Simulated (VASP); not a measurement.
# GaP (F-43m) in VASP: single point with PBEsol+D3(BJ)

Aim: the single point of GaP with PBEsol+D3(BJ).

Everything below comes from runs of VASP 6.6.1. Logs are shortened: lines on timing, memory, paths and dates and some standing lists are left out, and cuts for length are marked.

## (1) The cell of the first run

Symmetry: F-43m, No. 216, cubic system. Conventional cell: a = 5.451 Å, b = 5.451 Å, c = 5.451 Å, α = 90.00°, β = 90.00°, γ = 90.00°. Within 3.1 Å of Ga (site symmetry -43m) lie 4 P at 2.36 Å. P (site symmetry -43m) has 4 Ga at 2.36 Å within 3.1 Å.

## (2) Single point, PBEsol+D3(BJ)

Input file INCAR:

```
SYSTEM = GaP
PREC     = Accurate       ! precision mode
ENCUT    = 500            ! plane-wave cutoff, eV
EDIFF    = 1E-6           ! SCF threshold, eV
ISMEAR   = 0              ! smearing method
SIGMA    = 0.01           ! smearing width, eV
LREAL    = .False.        ! projectors in reciprocal space
LASPH    = .True.         ! aspherical terms in the spheres
NELM     = 120            ! most SCF steps
ALGO     = Normal         ! electronic algorithm
ISIF     = 2              ! what is computed and relaxed
LWAVE    = .False.        ! write WAVECAR
LCHARG   = .False.        ! write CHGCAR
GGA      = PS             ! functional
IVDW     = 12             ! dispersion correction
NBANDS   = 86             ! bands
GGA_COMPAT= .False.
```

Input file KPOINTS:

```
regular mesh
0
Gamma
  2 2 2
  0 0 0
```

Input file POSCAR:

```
GaP
1.0
    0.0000000000      5.4505000000      5.4505000000
    5.4505000000      0.0000000000      5.4505000000
    5.4505000000      5.4505000000      0.0000000000
Ga P
8 8
Direct
    0.0000000000      0.0000000000      0.0000000000
    0.0000000000      0.0000000000      0.5000000000
    0.0000000000      0.5000000000      0.0000000000
    0.0000000000      0.5000000000      0.5000000000
    0.5000000000      0.0000000000      0.0000000000
    0.5000000000      0.0000000000      0.5000000000
    0.5000000000      0.5000000000      0.0000000000
    0.5000000000      0.5000000000      0.5000000000
    0.1250000000      0.1250000000      0.1250000000
    0.1250000000      0.1250000000      0.6250000000
    0.1250000000      0.6250000000      0.1250000000
    0.1250000000      0.6250000000      0.6250000000
    0.6250000000      0.1250000000      0.1250000000
    0.6250000000      0.1250000000      0.6250000000
    0.6250000000      0.6250000000      0.1250000000
    0.6250000000      0.6250000000      0.6250000000
```

Potentials or basis: VASP PAW PBE potentials, release 64 (Ga_d, P).

Command:

```sh
$ cat potpaw_PBE.64/Ga_d/POTCAR potpaw_PBE.64/P/POTCAR > POTCAR
$ mpirun -np 1 vasp_std > vasp.out
```

OUTCAR:

```text
SYSTEM = GaP
   PREC = Accurate
   ENCUT = 500
   EDIFF = 1E-6
   ISMEAR = 0
   LREAL = .False.
   LASPH = .True.
   NELM = 120
   ISIF = 2
   GGA = PS
   IVDW = 12
 IVDW          = 12

 ion  position               nearest neighbor table
   1  0.000  0.000  0.000-   9 2.36  10 2.36  11 2.36  13 2.36
   2  0.000  0.000  0.500-  10 2.36   9 2.36  12 2.36  14 2.36
   3  0.000  0.500  0.000-  11 2.36   9 2.36  12 2.36  15 2.36
   4  0.000  0.500  0.500-  12 2.36  11 2.36  10 2.36  16 2.36
   5  0.500  0.000  0.000-  13 2.36   9 2.36  14 2.36  15 2.36
   6  0.500  0.000  0.500-  14 2.36  13 2.36  10 2.36  16 2.36
[... 8 lines left out ...]
  15  0.625  0.625  0.125-   7 2.36   5 2.36   3 2.36   8 2.36
  16  0.625  0.625  0.625-   8 2.36   6 2.36   7 2.36   4 2.36

  LATTYP: Found a face centered cubic cell.
 ALAT       =    10.9010000000

  Lattice vectors:

 A1 = (   0.0000000000,   5.4505000000,   5.4505000000)
 A2 = (   5.4505000000,   0.0000000000,   5.4505000000)
 A3 = (   5.4505000000,   5.4505000000,   0.0000000000)

Analysis of symmetry for initial positions (statically):
=====================================================================
 Subroutine PRICEL returns following result:

  LATTYP: Found a face centered cubic cell.
 ALAT       =     5.4505000000

  Lattice vectors:

 A1 = (   0.0000000000,   2.7252500000,   2.7252500000)
 A2 = (   2.7252500000,   0.0000000000,   2.7252500000)
 A3 = (   2.7252500000,   2.7252500000,   0.0000000000)

   8 primitive cells build up your supercell.

 Routine SETGRP: Setting up the symmetry group for a
 face centered cubic supercell.

 Subroutine GETGRP returns: Found 24 space group operations
 (whereof 24 operations were pure point group operations)
 out of a pool of 48 trial point group operations.

The static configuration has the point symmetry T_d .

Analysis of symmetry for dynamics (positions and initial velocities):
=====================================================================
 Subroutine PRICEL returns following result:

  LATTYP: Found a face centered cubic cell.
 ALAT       =     5.4505000000

  Lattice vectors:

 A1 = (   0.0000000000,   2.7252500000,   2.7252500000)
 A2 = (   2.7252500000,   0.0000000000,   2.7252500000)
 A3 = (   2.7252500000,   2.7252500000,   0.0000000000)

   8 primitive cells build up your supercell.

 Routine SETGRP: Setting up the symmetry group for a
 face centered cubic supercell.

 Subroutine GETGRP returns: Found 24 space group operations
 (whereof 24 operations were pure point group operations)
 out of a pool of 48 trial point group operations.

The dynamic configuration has the point symmetry T_d .

 Subroutine INISYM returns: Found 24 space group operations
 (whereof 24 operations are pure point group operations),
 and found     8 'primitive' translations

----------------------------------------------------------------------------------------

                                     Primitive cell

  volume of cell :      40.4808

  direct lattice vectors                    reciprocal lattice vectors
     0.000000000  2.725250000  2.725250000    -0.183469406  0.183469406  0.183469406
     2.725250000  0.000000000  2.725250000     0.183469406 -0.183469406  0.183469406
     2.725250000  2.725250000  0.000000000     0.183469406  0.183469406 -0.183469406

  length of vectors
     3.854085511  3.854085511  3.854085511     0.317778334  0.317778334  0.317778334

  position of ions in fractional coordinates (direct lattice)
     0.000000000  0.000000000  0.000000000
     0.250000000  0.250000000  0.250000000

  ion indices of the primitive-cell ions
   primitive index   ion index
                 1           1
                 2           9

----------------------------------------------------------------------------------------

 KPOINTS: regular mesh

Automatic generation of k-mesh.
 Grid dimensions read from file:
 generate k-points for:    2    2    2

 Generating k-lattice:

  Cartesian coordinates                     Fractional coordinates (reciprocal lattice)
    -0.045867352  0.045867352  0.045867352     0.500000000  0.000000000  0.000000000
     0.045867352 -0.045867352  0.045867352     0.000000000  0.500000000  0.000000000
     0.045867352  0.045867352 -0.045867352     0.000000000  0.000000000  0.500000000

  Length of vectors
     0.079444583  0.079444583  0.079444583

  Shift w.r.t. Gamma in fractional coordinates (k-lattice)
     0.000000000  0.000000000  0.000000000

 Subroutine IBZKPT returns following result:
 ===========================================

 Found      3 irreducible k-points:

 Following reciprocal coordinates:
            Coordinates               Weight
  0.000000  0.000000  0.000000      1.000000
  0.500000  0.000000  0.000000      4.000000
  0.500000  0.500000  0.000000      3.000000
   k-points           NKPTS =      3   k-points in BZ     NKDIM =      3   number of bands    NBANDS=     86
   number of dos      NEDOS =    301   number of ions     NIONS =     16
   total plane-waves  NPLWV = 175616
   dimension x,y,z NGX =    56 NGY =   56 NGZ =   56
   dimension x,y,z NGXF=   112 NGYF=  112 NGZF=  112
   ions per type =               8   8
   NGX,Y,Z   is equivalent  to a cutoff of  12.08, 12.08, 12.08 a.u.
   NGXF,Y,Z  is equivalent  to a cutoff of  24.16, 24.16, 24.16 a.u.
 SYSTEM =  GaP
   PREC   = accura    normal or accurate (medium, high low for compatibility)
   ISTART =      0    job   : 0-new  1-cont  2-samecut
   ICHARG =      2    charge: 1-file 2-atom 10-const
   ISPIN  =      1    spin polarized calculation?
   LNONCOLLINEAR =      F non collinear calculations
   LSORBIT =      F    spin-orbit coupling
   LASPH  =      T    aspherical Exc in radial PAW
   ENCUT  =  500.0 eV  36.75 Ry    6.06 a.u.  14.05 14.05 14.05*2*pi/ulx,y,z
   NELM   =    120;   NELMIN=  2; NELMDL= -5     # of ELM steps
   EDIFF  = 0.1E-05   stopping-criterion for ELM
   LREAL  =      F    real-space projection
   EDIFFG = 0.1E-04   stopping-criterion for IOM
   NSW    =      0    number of steps for IOM
   IBRION =     -1    ionic relax: 0-MD 1-quasi-New 2-CG
   NFREE  =      0    steps in history (QN), initial steepest desc. (CG)
   ISIF   =      2    stress and relaxation
   ISYM   =      2    0-nonsym 1-usesym 2-fastsym
   POTIM  = 0.5000    time-step for ionic-motion
   TEBEG  =    0.0;   TEEND  =   0.0 temperature during run
   PSTRESS=    0.0 pullay stress
   NELECT =     144.0000    total number of electrons
   NUPDOWN=      -1.0000    fix difference up-down
   EMIN   =  10.00;   EMAX   =-10.00  energy-range for DOS
   EFERMI =   0.00;   METHOD = LEGACY
   ISMEAR =     0;   SIGMA  =   0.01  broadening in eV -4-tet -1-fermi 0-gaus
   EFERMI_NEDOS =   21; number of points for ismear=-14 and -15
   IALGO  =     38    algorithm
   IMIX   =      4    mixing-type and parameters
     AMIX     =   0.40;   BMIX     =  1.00
     AMIX_MAG =   1.60;   BMIX_MAG =  1.00
  volume/ion in A,a.u.               =      20.24       136.59
  Fermi-wavevector in a.u.,A,eV,Ry     =   1.249538  2.361284 21.243377  1.561344
  Thomas-Fermi vector in A             =   2.383574
   LORBIT       =      0    0 simple, 1 ext, 2 COOP (PROOUT), +10 PAW based schemes
   GGA     = PS    functional components
   LHFCALC =     F    Hartree Fock is set to
   AEXX    =    0.0000 exact exchange contribution
   IVDW    =    12    specifies the selected vdW correction
   LEPSILON=     F    determine dielectric tensor
   LRPA    =     F    only Hartree local field effects (RPA)
 non-spin polarized calculation
 Gauss-broadening in eV      SIGMA  =   0.01
  energy-cutoff  :      500.00
  volume of cell :      323.85
 maximum number of plane-waves:      8291
   NGX = 29   NGY = 29   NGZ = 29

 number of electron     144.0000130 magnetization

 Free energy of the ion-electron system (eV)
  ---------------------------------------------------
  ext. energy  EPLUGINS =         0.00000000
  ---------------------------------------------------
  free energy    TOTEN  =       -78.18058359 eV

  energy without entropy =      -78.18058359  energy(sigma->0) =      -78.18058359

 E-fermi :   4.6684     XC(G=0): -10.0019

 val. band max:        4.6175323222   @ k =   0.0000   0.0000   0.0000
 cond. band min:       6.1020288817   @ k =   0.0000   0.0000   0.0000
 fundamental gap:      1.4844965595
 Fermi energy:         4.6684188004

 k-point     1 :       0.0000    0.0000    0.0000
  band No.  band energies     occupation
      1     -10.0887      2.00000
      2     -10.0887      2.00000
      3     -10.0887      2.00000
      4     -10.0530      2.00000
      5     -10.0530      2.00000
      6     -10.0530      2.00000
[... 76 lines left out ...]
     83       6.3558      0.00000
     84       8.4108      0.00000

 k-point     2 :       0.5000    0.0000    0.0000
  band No.  band energies     occupation
      1     -10.0640      2.00000
      2     -10.0640      2.00000
      3     -10.0640      2.00000
      4     -10.0640      2.00000
      5     -10.0640      2.00000
      6     -10.0640      2.00000
[... 76 lines left out ...]
     83       9.2855      0.00000
     84       9.3124      0.00000

 k-point     3 :       0.5000    0.5000    0.0000
  band No.  band energies     occupation
      1     -10.0690      2.00000
      2     -10.0690      2.00000
      3     -10.0472      2.00000
      4     -10.0472      2.00000
      5     -10.0472      2.00000
      6     -10.0472      2.00000
[... 76 lines left out ...]
     83       9.4358      0.00000
     84       9.4358      0.00000
 [bands above 84 left out]

------------------------ aborting loop because EDIFF is reached ----------------------------------------

 Edisp (eV)   -4.50088

 E8    (eV) :    -2.9061

  FORCE on cell =-STRESS in cart. coord.  units (eV):
  Direction    XX          YY          ZZ          XY          YZ          ZX
  --------------------------------------------------------------------------------------
  -------------------------------------------------------------------------------------
  Total      -4.85590    -4.85590    -4.85590     0.00000     0.00000    -0.00000
  in kB     -24.02379   -24.02379   -24.02379     0.00000     0.00000    -0.00000
  external pressure =      -24.02 kB  Pullay stress =        0.00 kB

 VOLUME and BASIS-vectors are now :
 -----------------------------------------------------------------------------
  energy-cutoff  :      500.00
  volume of cell :      323.85
      direct lattice vectors                 reciprocal lattice vectors
     0.000000000  5.450500000  5.450500000    -0.091734703  0.091734703  0.091734703
     5.450500000  0.000000000  5.450500000     0.091734703 -0.091734703  0.091734703
     5.450500000  5.450500000  0.000000000     0.091734703  0.091734703 -0.091734703

 POSITION                                       TOTAL-FORCE (eV/Angst)
 -----------------------------------------------------------------------------------
      0.00000      0.00000      0.00000        -0.000000     -0.000000      0.000000
      2.72525      2.72525      0.00000        -0.000000     -0.000000      0.000000
      2.72525      0.00000      2.72525        -0.000000     -0.000000      0.000000
      5.45050      2.72525      2.72525        -0.000000     -0.000000      0.000000
      0.00000      2.72525      2.72525        -0.000000     -0.000000      0.000000
      2.72525      5.45050      2.72525        -0.000000     -0.000000      0.000000
[... 8 lines left out ...]
      4.08787      4.08787      6.81312         0.000000      0.000000     -0.000000
      6.81312      6.81312      6.81312         0.000000      0.000000     -0.000000
 -----------------------------------------------------------------------------------
    total drift:                                0.000006      0.000006      0.000005

  FREE ENERGIE OF THE ION-ELECTRON SYSTEM (eV)
  ---------------------------------------------------
  free  energy   TOTEN  =       -82.6814656192 eV

  energy  without entropy=      -82.6814656192  energy(sigma->0) =      -82.68146562
```

Run time: 2 min. Hardware: 1 thread of AMD EPYC 7R13 (Zen 3), shared host; peak memory 0.38 GiB.

Results:

| Item | Value |
| --- | --- |
| Free energy | -82.6815 eV |
| Pressure | -2.4 GPa |
| Band gap on the k mesh | 1.48 eV |
| Dispersion energy per atom | -0.281 eV |

Levels at points of the mesh, in eV from the valence-band top:
| k point | band 68 | band 69 | band 70 | band 71 | band 72 | band 73 | band 74 | band 75 | band 76 | band 77 |
| --- | --- | --- | --- | --- | --- | --- | --- | --- | --- | --- |
| (0.00, 0.00, 0.00) | -1.14 | -1.14 | 0.00 | 0.00 | 0.00 | 1.48 | 1.48 | 1.48 | 1.56 | 1.56 |
| (0.50, 0.00, 0.00) | -2.07 | -0.68 | -0.68 | -0.68 | -0.68 | 2.05 | 2.05 | 2.33 | 2.33 | 2.33 |
| (0.50, 0.50, 0.00) | -1.72 | -1.22 | -1.22 | -1.22 | -1.22 | 2.05 | 2.05 | 3.07 | 3.07 | 3.07 |

Caveat: the k points lie up to 0.50 Å⁻¹ apart; the PAW data sets were made with another functional, which shifts forces and pressure a little.
